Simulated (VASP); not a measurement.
Cr: single point with LDA

Cr:

```
Cr
1.0
     2.50788    0.00000    0.00000
    -1.25394    2.17189    0.00000
     0.00000    0.00000    8.83753
Cr
4
Direct
  0.00000 0.00000 0.00000
  0.00000 0.00000 0.50000
  0.33333 0.66667 0.25000
  0.66667 0.33333 0.75000
```

This isn't the form of Cr at room conditions, which is bcc.

| Item | Value |
| --- | --- |
| Program | VASP 6.6.1 |
| Task | single point |
| Functional | LDA |
| Potentials or basis | VASP PAW LDA potentials, release 64 (Cr_pv) |
| Cutoff | 520 eV |
| k mesh | 17 × 17 × 4 |
| Occupations | fermi-dirac, width 0.05 eV |
| Spin | collinear spin, antiferromagnetic start |
| Starting moments | [1.5, 1.5, -1.5, -1.5] μB |

```
Pressure                                              : -18.3 GPa
Band gap on the k mesh                                : zero (filled and empty bands overlap)
Net moment                                            : 0.01 μB per cell
Valence electrons inside the program's atomic spheres : Cr 11.00
```

Stress tensor (GPa, compression positive):
```
-18.77   0.00   0.00
  0.00 -18.77   0.00
  0.00   0.00 -17.24
```

Levels at points of the mesh, in eV from the Fermi level:
Spin up:
```
           k point  band 22  band 23  band 24  band 25  band 26  band 27
(0.00, 0.00, 0.00)    -0.35    -0.35    -0.19    -0.19    -0.08    -0.08
(0.00, 0.00, 0.50)    -0.37    -0.37    -0.37    -0.18    -0.18    -0.18
```
Spin down:
```csv
k point,band 20,band 21,band 22,band 23,band 24,band 25,band 26,band 27,band 28,band 29
"(0.00, 0.00, 0.00)",-0.44,-0.44,-0.35,-0.35,-0.19,-0.19,-0.08,-0.08,0.02,1.09
"(0.00, 0.00, 0.50)",-0.91,-0.37,-0.37,-0.37,-0.37,-0.18,-0.18,-0.18,-0.18,1.26
```

Run time: 5.6 min on 1 thread of Intel(R) Xeon(R) Processor (Emerald Rapids), with other jobs on the host, peak memory 0.32 GiB.

Caveat: the cell stands under tension; the moments typed at the start vanished in this run.
